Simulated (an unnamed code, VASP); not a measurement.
## ZnBrF: VASP beside the unnamed code

```
CELL_PARAMETERS angstrom
3.36889 0.00000 0.00000
-1.68444 2.91754 0.00000
0.00000 0.00000 28.95117
ATOMIC_POSITIONS crystal
Zn 0.33333 0.66667 0.31861
F 0.66667 0.33333 0.35445
Br 0.66667 0.33333 0.25954
```

Alike in both runs: task single point; functional PBE; k mesh 12 × 12 × 1; occupations fermi-dirac, width 0.02 eV; no spin polarisation.

|  | VASP | unnamed code |
| --- | --- | --- |
| version | VASP 6.6.1 | unnamed code |
| potentials or method | VASP PAW PBE potentials, release 64 (Zn, F, Br) | plane waves, PAW |
| plane-wave cutoff (eV) | 520 | 420 |
| valence electrons in the cell | 26 | 26 |

```csv
,VASP,unnamed code,unnamed code less VASP
gap on the k mesh at the Fermi level (eV),1.22,1.24,+0.017
rms of the force components (eV/Å),0.130,0.118,-0.0120
```

Atom by atom the forces differ by 0.012 eV/Å (rms over components).

How long it took:

- unnamed code: 4.3 s of wall time on 4 threads of an Intel Xeon Platinum 8375C (Ice Lake), started by `dft run input.yaml --threads 4 --pin off --max-ram 5529MiB --backend cpu --events-out ev --progress --plain --runs-dir out`.

Each time is that of a single run on a host shared with other jobs, which can slow it. A run may also have computed things that aren't shown. The unnamed code was a development build.
